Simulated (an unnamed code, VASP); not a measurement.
Ru in VASP and in the unnamed code

```xyz
2
Lattice="2.5821 0.0000 0.0000 -1.2910 2.2362 0.0000 0.0000 0.0000 4.2524" Properties=species:S:1:pos:R:3 pbc="T T T"
Ru    0.0000    1.4459    1.0631
Ru    1.2910    0.7902    3.1893
```

Change from the starting cell: mode 5 frozen in at -0.047 Å, equal normal strain along x and y -0.0400.

Alike in both runs: task single point; functional PBEsol; k mesh 18 × 18 × 10; occupations gaussian, width 0.15 eV; no spin polarisation.

|  | VASP | unnamed code |
| --- | --- | --- |
| version | VASP 6.6.1 | unnamed code |
| potentials or method | VASP PAW PBE potentials, release 64 (Ru_pv) | scalar-relativistic, plane waves, PAW |
| plane-wave cutoff (eV) | 520 | 420 |
| valence electrons in the cell | 28 | 32 |

|  | VASP | unnamed code | unnamed code less VASP |
| --- | --- | --- | --- |
| gap on the k mesh at the Fermi level (eV) | none | none | - |
| pressure (GPa) | 35.1 | 35.1 | -0.01 |
| traceless stress, the component that is largest in VASP (GPa) | -15.83 | -15.84 | -0.009 |
| rms of the force components (eV/Å) | 0.461 | 0.461 | +0.0003 |

VASP's potentials were made for PBE, not for PBEsol, and the unnamed code warns of the same on its side. Atom by atom the forces differ by 0.000 eV/Å (rms over components). A gap of «none» marks a metal or a gap that the smearing closes. Both programs put the cell under a high pressure, so it lies far from rest at this level. VASP's potentials hold 28 valence electrons a cell and the unnamed code's 32, so a difference there can come from the potentials and not from the codes.

How long it took:

|  | VASP | unnamed code |
| --- | --- | --- |
| wall time | not given | 6.4 s |
| run on | 1 core | 1 thread |
| processor | Intel Xeon 6975P-C (Granite Rapids) | Intel Xeon 6975P-C (Granite Rapids) |
| launch command | `mpirun -np 1 vasp_std > vasp.out` | `dft run input.yaml --threads 1 --pin off --max-ram 2048MiB --backend cpu --events-out ev --progress --plain --runs-dir out` |

Each run was timed once on a shared host, so it is rough. A time includes anything else that the run computed. The unnamed code was a development build. These times show the scale of the cost.
